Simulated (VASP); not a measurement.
## Fe: single point with LDA

Fe:

```xyz
1
Lattice="-1.3749 1.3749 1.3749 1.3749 -1.3749 1.3749 1.3749 1.3749 -1.3749" Properties=species:S:1:pos:R:3 pbc="T T T"
Fe    0.0000    0.0000    0.0000
```

```yaml
Program: VASP 6.6.1
Task: single point
Functional: LDA
Potentials_or_basis: VASP PAW LDA potentials, release 64 (Fe_sv)
Cutoff: 690 eV
k_mesh: 22 × 22 × 22
Occupations: gaussian, width 0.05 eV
Spin: collinear spin, ferromagnetic start
Starting_moments: "[2.2] μB"
Dipole_correction: no
Further_INCAR_settings: ALGO = Normal; EDIFF = 1e-06; NBANDS = 18
```

| Quantity | Value |
| --- | --- |
| Pressure | -2.3 GPa |
| Net moment | 1.93 μB per cell |
| Site moments | Fe +1.90 μB |
| Valence electrons inside the program's atomic spheres | Fe 13.81 |

Levels at points of the mesh, in eV from the Fermi level:
Spin up:
```tsv
k point	band 7	band 8	band 9	band 10	band 11	band 12
(0.00, 0.00, 0.00)	-2.50	-2.50	-0.94	-0.94	25.05	25.05
(0.50, 0.00, 0.00)	-0.90	-0.71	0.28	0.65	8.15	18.62
(0.50, 0.50, 0.50)	0.33	0.33	0.33	10.29	10.29	10.29
```
Spin down:
```
           k point  band 5  band 6  band 7  band 8  band 9  band 10
(0.00, 0.00, 0.00)   -8.78   -0.93   -0.93   -0.93    1.16     1.16
(0.50, 0.00, 0.00)   -4.39   -2.35    0.64    1.07    1.45     2.48
(0.50, 0.50, 0.50)   -3.97   -3.97    2.14    2.14    2.14    10.72
```

Wall time 2.5 min on 1 thread of AMD EPYC 7R43 64-Core Processor (Zen 3), with other jobs on the host, peak memory 0.19 GiB.
